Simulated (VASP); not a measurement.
# Pt8CO in VASP: single point with PBE+D3(BJ)

Aim: the single point of Pt8CO with PBE+D3(BJ).

Program: VASP 6.6.1. These are calculated values, not measurements. Logs are shortened: lines on timing, memory, paths and dates and some standing lists are left out, and cuts for length are marked.

**1. The cell of the first run**

The cell holds a slab with vacuum, 20 atoms: a = 5.544 Å, b = 5.544 Å, c = 22.380 Å, α = 90.00°, β = 90.00°, γ = 90.00°.

**2. Single point, PBE+D3(BJ)**

Input file INCAR:

```
PREC = Accurate ; ENCUT = 520
EDIFF = 1E-6 ; ISMEAR = 1
SIGMA = 0.1 ; LREAL = False
LASPH = True ; NELM = 120
ALGO = Normal ; ISIF = 2
LWAVE = False ; LCHARG = False
GGA = PE ; IVDW = 12
NBANDS = 106 ; GGA_COMPAT = False
NELMDL = -8
```

Input file KPOINTS:

```
Automatic mesh
0
Gamma
  2 2 1
```

Input file POSCAR:

```
Pt8CO
1.0
    5.5437171645      0.0000000000      0.0000000000
    0.0000000000      5.5437171645      0.0000000000
    0.0000000000      0.0000000000     22.3800000000
Pt C O
16 2 2
Direct
    0.2500000000      0.2500000000      0.1117068800
    0.7500000000      0.2500000000      0.1117068800
    0.2500000000      0.7500000000      0.1117068800
    0.7500000000      0.7500000000      0.1117068800
    0.0000000000      0.0000000000      0.1992850800
    0.5000000000      0.0000000000      0.1992850800
    0.0000000000      0.5000000000      0.1992850800
    0.5000000000      0.5000000000      0.1992850800
    0.2500682700      0.2499515800      0.2876796700
    0.7500566300      0.2500351600      0.2876615500
    0.2500860300      0.7500460400      0.2876523900
    0.7500717600      0.7499056400      0.2876411000
    0.0004449600      0.0002547600      0.3840205900
    0.5003043600     -0.0000773700      0.3718164500
    0.0001562600      0.5000639400      0.3718173200
    0.5001460300      0.4998173700      0.3840452400
   -0.0011363600     -0.0021246400      0.4658366400
    0.5005436400      0.5012773600      0.4658621600
   -0.0019815100     -0.0038524800      0.5173447400
    0.5009963600      0.5023005200      0.5173719000
```

Potentials or basis: VASP PAW PBE potentials, release 64 (Pt, C, O).

Command:

```bash
$ cat potpaw_PBE.64/Pt/POTCAR potpaw_PBE.64/C/POTCAR potpaw_PBE.64/O/POTCAR > POTCAR
$ mpirun -np 1 vasp_std > vasp.out
```

OUTCAR:

```text
PREC = Accurate
   ENCUT = 520
   EDIFF = 1E-6
   ISMEAR = 1
   LREAL = False
   LASPH = True
   NELM = 120
   ISIF = 2
   GGA = PE
   IVDW = 12
   NELMDL = -8
 IVDW          = 12

 ion  position               nearest neighbor table
   1  0.250  0.250  0.112-   2 2.77   3 2.77   3 2.77   2 2.77   7 2.77   8 2.77   5 2.77   6 2.77

   2  0.750  0.250  0.112-   1 2.77   4 2.77   4 2.77   1 2.77   7 2.77   8 2.77   5 2.77   6 2.77

   3  0.250  0.750  0.112-   1 2.77   4 2.77   1 2.77   4 2.77   7 2.77   8 2.77   5 2.77   6 2.77

   4  0.750  0.750  0.112-   2 2.77   3 2.77   2 2.77   3 2.77   7 2.77   8 2.77   5 2.77   6 2.77

   5  0.000  0.000  0.199-   6 2.77   7 2.77   7 2.77   6 2.77   1 2.77   2 2.77   3 2.77   4 2.77
                            12 2.78  10 2.78  11 2.78   9 2.78
   6  0.500  0.000  0.199-   5 2.77   8 2.77   8 2.77   5 2.77   1 2.77   2 2.77   3 2.77   4 2.77
                            11 2.78   9 2.78  12 2.78  10 2.78
   7  0.000  0.500  0.199-   5 2.77   8 2.77   5 2.77   8 2.77   1 2.77   2 2.77   3 2.77   4 2.77
                            12 2.78  10 2.78  11 2.78   9 2.79
   8  0.500  0.500  0.199-   6 2.77   7 2.77   6 2.77   7 2.77   1 2.77   2 2.77   3 2.77   4 2.77
                            12 2.78  11 2.78  10 2.78   9 2.78
   9  0.250  0.250  0.288-  15 2.72  14 2.72  11 2.77  10 2.77  10 2.77  11 2.77   6 2.78   8 2.78
                             5 2.78   7 2.79  13 2.91  16 2.91
  10  0.750  0.250  0.288-  14 2.72  15 2.72  12 2.77   9 2.77   9 2.77  12 2.77   7 2.78   5 2.78
                             8 2.78   6 2.78  16 2.91  13 2.91
  11  0.250  0.750  0.288-  15 2.72  14 2.72   9 2.77  12 2.77  12 2.77   9 2.77   6 2.78   8 2.78
                             5 2.78   7 2.78  13 2.91  16 2.92
  12  0.750  0.750  0.288-  14 2.72  15 2.72  10 2.77  11 2.77  11 2.77  10 2.77   7 2.78   8 2.78
                             5 2.78   6 2.78  16 2.91  13 2.92
  13  0.000  0.000  0.384-  17 1.83  15 2.78  14 2.78  14 2.79  15 2.79   9 2.91  11 2.91  10 2.91
                            12 2.92
  14  0.500  1.000  0.372-  10 2.72  12 2.72  11 2.72   9 2.72  13 2.78  16 2.78  16 2.79  13 2.79

  15  0.000  0.500  0.372-   9 2.72  11 2.72  12 2.72  10 2.72  13 2.78  16 2.79  16 2.79  13 2.79

  16  0.500  0.500  0.384-  18 1.83  14 2.78  15 2.79  15 2.79  14 2.79  10 2.91   9 2.91  12 2.91
                            11 2.92
  17  0.999  0.998  0.466-  19 1.15  13 1.83
  18  0.501  0.501  0.466-  20 1.15  16 1.83
  19  0.998  0.996  0.517-  17 1.15
  20  0.501  0.502  0.517-  18 1.15

  LATTYP: Found a simple tetragonal cell.
 ALAT       =     5.5437171645
 C/A-ratio  =     4.0370024906

  Lattice vectors:

 A1 = (   5.5437171645,   0.0000000000,   0.0000000000)
 A2 = (   0.0000000000,   5.5437171645,   0.0000000000)
 A3 = (   0.0000000000,   0.0000000000,  22.3800000000)

Analysis of symmetry for initial positions (statically):
=====================================================================
 Subroutine PRICEL returns:
 Original cell was already a primitive cell.

 Routine SETGRP: Setting up the symmetry group for a
 simple tetragonal supercell.

 Subroutine GETGRP returns: Found  1 space group operations
 (whereof  1 operations were pure point group operations)
 out of a pool of 16 trial point group operations.

The static configuration has the point symmetry C_1 .

Analysis of symmetry for dynamics (positions and initial velocities):
=====================================================================
 Subroutine PRICEL returns:
 Original cell was already a primitive cell.

 Routine SETGRP: Setting up the symmetry group for a
 simple tetragonal supercell.

 Subroutine GETGRP returns: Found  1 space group operations
 (whereof  1 operations were pure point group operations)
 out of a pool of 16 trial point group operations.

The dynamic configuration has the point symmetry C_1 .

 Subroutine INISYM returns: Found  1 space group operations
 (whereof  1 operations are pure point group operations),
 and found     1 'primitive' translations

----------------------------------------------------------------------------------------

                                     Primitive cell

  volume of cell :     687.8001

  direct lattice vectors                    reciprocal lattice vectors
     5.543717165  0.000000000  0.000000000     0.180384383  0.000000000  0.000000000
     0.000000000  5.543717165  0.000000000     0.000000000  0.180384383  0.000000000
     0.000000000  0.000000000 22.380000000     0.000000000  0.000000000  0.044682752

  length of vectors
     5.543717165  5.543717165 22.380000000     0.180384383  0.180384383  0.044682752

  position of ions in fractional coordinates (direct lattice)
     0.250000000  0.250000000  0.111706880
     0.750000000  0.250000000  0.111706880
     0.250000000  0.750000000  0.111706880
     0.750000000  0.750000000  0.111706880
     0.000000000  0.000000000  0.199285080
     0.500000000  0.000000000  0.199285080
[... 12 lines left out ...]
     0.998018490  0.996147520  0.517344740
     0.500996360  0.502300520  0.517371900

  ion indices of the primitive-cell ions
   primitive index   ion index
                 1           1
                 2           2
                 3           3
                 4           4
                 5           5
                 6           6
[... 12 lines left out ...]
                19          19
                20          20

----------------------------------------------------------------------------------------

 KPOINTS: Automatic mesh

Automatic generation of k-mesh.
 Grid dimensions read from file:
 generate k-points for:    2    2    1

 Generating k-lattice:

  Cartesian coordinates                     Fractional coordinates (reciprocal lattice)
     0.090192191  0.000000000  0.000000000     0.500000000  0.000000000  0.000000000
     0.000000000  0.090192191  0.000000000     0.000000000  0.500000000  0.000000000
     0.000000000  0.000000000  0.044682752     0.000000000  0.000000000  1.000000000

  Length of vectors
     0.090192191  0.090192191  0.044682752

  Shift w.r.t. Gamma in fractional coordinates (k-lattice)
     0.000000000  0.000000000  0.000000000

 Subroutine IBZKPT returns following result:
 ===========================================

 Found      4 irreducible k-points:

 Following reciprocal coordinates:
            Coordinates               Weight
  0.000000  0.000000  0.000000      1.000000
  0.500000  0.000000  0.000000      1.000000
  0.000000  0.500000  0.000000      1.000000
  0.500000  0.500000  0.000000      1.000000
   k-points           NKPTS =      4   k-points in BZ     NKDIM =      4   number of bands    NBANDS=    106
   number of dos      NEDOS =    301   number of ions     NIONS =     20
   total plane-waves  NPLWV = 296352
   dimension x,y,z NGX =    42 NGY =   42 NGZ =  168
   dimension x,y,z NGXF=    84 NGYF=   84 NGZF=  336
   ions per type =              16   2   2
   NGX,Y,Z   is equivalent  to a cutoff of  12.60, 12.60, 12.48 a.u.
   NGXF,Y,Z  is equivalent  to a cutoff of  25.19, 25.19, 24.96 a.u.
 SYSTEM =  unknown system
   PREC   = accura    normal or accurate (medium, high low for compatibility)
   ISTART =      0    job   : 0-new  1-cont  2-samecut
   ICHARG =      2    charge: 1-file 2-atom 10-const
   ISPIN  =      1    spin polarized calculation?
   LNONCOLLINEAR =      F non collinear calculations
   LSORBIT =      F    spin-orbit coupling
   LASPH  =      T    aspherical Exc in radial PAW
   ENCUT  =  520.0 eV  38.22 Ry    6.18 a.u.  10.31 10.31 41.61*2*pi/ulx,y,z
   NELM   =    120;   NELMIN=  2; NELMDL= -8     # of ELM steps
   EDIFF  = 0.1E-05   stopping-criterion for ELM
   LREAL  =      F    real-space projection
   EDIFFG = 0.1E-04   stopping-criterion for IOM
   NSW    =      0    number of steps for IOM
   IBRION =     -1    ionic relax: 0-MD 1-quasi-New 2-CG
   NFREE  =      0    steps in history (QN), initial steepest desc. (CG)
   ISIF   =      2    stress and relaxation
   ISYM   =      2    0-nonsym 1-usesym 2-fastsym
   POTIM  = 0.5000    time-step for ionic-motion
   TEBEG  =    0.0;   TEEND  =   0.0 temperature during run
   PSTRESS=    0.0 pullay stress
   NELECT =     180.0000    total number of electrons
   NUPDOWN=      -1.0000    fix difference up-down
   EMIN   =  10.00;   EMAX   =-10.00  energy-range for DOS
   EFERMI =   0.00;   METHOD = LEGACY
   ISMEAR =     1;   SIGMA  =   0.10  broadening in eV -4-tet -1-fermi 0-gaus
   EFERMI_NEDOS =   21; number of points for ismear=-14 and -15
   IALGO  =     38    algorithm
   IMIX   =      4    mixing-type and parameters
     AMIX     =   0.40;   BMIX     =  1.00
     AMIX_MAG =   1.60;   BMIX_MAG =  1.00
  volume/ion in A,a.u.               =      34.39       232.08
  Fermi-wavevector in a.u.,A,eV,Ry     =   1.047157  1.978839 14.919288  1.096537
  Thomas-Fermi vector in A             =   2.182025
   LORBIT       =      0    0 simple, 1 ext, 2 COOP (PROOUT), +10 PAW based schemes
   GGA     = PE    functional components
   LHFCALC =     F    Hartree Fock is set to
   AEXX    =    0.0000 exact exchange contribution
   IVDW    =    12    specifies the selected vdW correction
   LEPSILON=     F    determine dielectric tensor
   LRPA    =     F    only Hartree local field effects (RPA)
 non-spin polarized calculation
 Methfessel and Paxton  Order N= 1 SIGMA  =   0.10
  energy-cutoff  :      520.00
  volume of cell :      687.80
 maximum number of plane-waves:     18559
 NGX is ok and might be reduce to    42
   NGX = 21   NGY = 21   NGZ = 83

 number of electron     180.0000022 magnetization

 Free energy of the ion-electron system (eV)
  ---------------------------------------------------
  ext. energy  EPLUGINS =         0.00000000
  ---------------------------------------------------
  free energy    TOTEN  =      -125.61512116 eV

  energy without entropy =     -125.62261659  energy(sigma->0) =     -125.61761964

 E-fermi :   0.8429     XC(G=0):  -6.2409

 val. band max:        0.7184856575   @ k =   0.5000   0.5000   0.0000
 cond. band min:       0.8504308584   @ k =   0.0000   0.0000   0.0000
 fundamental gap:      0.1319452009
 Fermi energy:         0.8429342472

 k-point     1 :       0.0000    0.0000    0.0000
  band No.  band energies     occupation
      1     -23.0358      2.00000
      2     -23.0118      2.00000
      3      -9.4967      2.00000
      4      -9.1774      2.00000
      5      -8.5295      2.00000
      6      -7.0091      2.00000
[... 94 lines left out ...]
    101       2.6145     -0.00000
    102       2.7455     -0.00000

 k-point     2 :       0.5000    0.0000    0.0000
  band No.  band energies     occupation
      1     -23.0239      2.00000
      2     -23.0232      2.00000
      3      -9.2866      2.00000
      4      -9.2848      2.00000
      5      -7.2916      2.00000
      6      -7.2914      2.00000
[... 94 lines left out ...]
    101       3.7961      0.00000
    102       3.7965      0.00000

 k-point     3 :       0.0000    0.5000    0.0000
  band No.  band energies     occupation
      1     -23.0243      2.00000
      2     -23.0229      2.00000
      3      -9.2876      2.00000
      4      -9.2839      2.00000
      5      -7.2917      2.00000
      6      -7.2912      2.00000
[... 94 lines left out ...]
    101       3.7960      0.00000
    102       3.7968      0.00000

 k-point     4 :       0.5000    0.5000    0.0000
  band No.  band energies     occupation
      1     -23.0236      2.00000
      2     -23.0234      2.00000
      3      -9.2609      2.00000
      4      -9.2608      2.00000
      5      -6.7538      2.00000
      6      -6.7536      2.00000
[... 94 lines left out ...]
    101       3.4422      0.00000
    102       3.4427      0.00000
 [bands above 102 left out]

------------------------ aborting loop because EDIFF is reached ----------------------------------------

 Edisp (eV)   -9.36590

 E8    (eV) :    -4.3772

  FORCE on cell =-STRESS in cart. coord.  units (eV):
  Direction    XX          YY          ZZ          XY          YZ          ZX
  --------------------------------------------------------------------------------------
  -------------------------------------------------------------------------------------
  Total     -21.91397   -21.91356    10.78964    -0.00053    -0.00029    -0.00386
  in kB     -51.04691   -51.04595    25.13365    -0.00124    -0.00067    -0.00899
  external pressure =      -25.65 kB  Pullay stress =        0.00 kB

 VOLUME and BASIS-vectors are now :
 -----------------------------------------------------------------------------
  energy-cutoff  :      520.00
  volume of cell :      687.80
      direct lattice vectors                 reciprocal lattice vectors
     5.543717165  0.000000000  0.000000000     0.180384383  0.000000000  0.000000000
     0.000000000  5.543717165  0.000000000     0.000000000  0.180384383  0.000000000
     0.000000000  0.000000000 22.380000000     0.000000000  0.000000000  0.044682752

 POSITION                                       TOTAL-FORCE (eV/Angst)
 -----------------------------------------------------------------------------------
      1.38593      1.38593      2.50000        -0.000524      0.000358     -0.251514
      4.15779      1.38593      2.50000        -0.000345      0.000047     -0.253566
      1.38593      4.15779      2.50000        -0.000268      0.000118     -0.255242
      4.15779      4.15779      2.50000        -0.000481      0.000201     -0.257158
      0.00000      0.00000      4.46000         0.000083      0.000192     -0.459435
      2.77186      0.00000      4.46000         0.001492     -0.000127     -0.018378
[... 12 lines left out ...]
      5.53273      5.52236     11.57818        -0.005284     -0.005977      0.791074
      2.77738      2.78461     11.57878         0.000498      0.003896      0.790837
 -----------------------------------------------------------------------------------
    total drift:                               -0.000115      0.000012     -0.002325

  FREE ENERGIE OF THE ION-ELECTRON SYSTEM (eV)
  ---------------------------------------------------
  free  energy   TOTEN  =      -134.9810209088 eV

  energy  without entropy=     -134.9885163371  energy(sigma->0) =     -134.98351938
```

Wall time 18 min (1 thread of Intel Xeon Platinum 8559C (Emerald Rapids), shared host); peak memory 0.72 GiB.

Results:

```
Free energy                : -134.9810 eV
Largest force              : 0.791 eV/Å
Band gap on the k mesh     : zero (bands 90 and 91 overlap by 0.42 eV)
Dispersion energy per atom : -0.468 eV
```

Forces on the atoms (eV/Å):
```
Pt  -0.001  0.000 -0.252
Pt   0.000  0.000 -0.254
Pt   0.000  0.000 -0.255
Pt   0.000  0.000 -0.257
Pt   0.000  0.000 -0.459
Pt   0.001  0.000 -0.018
Pt   0.002 -0.001 -0.019
Pt  -0.001 -0.001 -0.460
Pt   0.000  0.001  0.164
Pt   0.002 -0.002  0.165
Pt   0.000 -0.002  0.166
Pt  -0.001  0.003  0.165
Pt  -0.005 -0.004 -0.324
Pt   0.000 -0.001  0.712
Pt   0.000  0.002  0.712
Pt  -0.001  0.002 -0.327
C    0.008  0.009 -0.520
C   -0.001 -0.007 -0.520
O   -0.005 -0.006  0.791
O    0.000  0.004  0.791
```

Caveat: the k points lie up to 0.57 Å⁻¹ apart; spin-orbit coupling is left out, which moves the levels of the heavy elements.
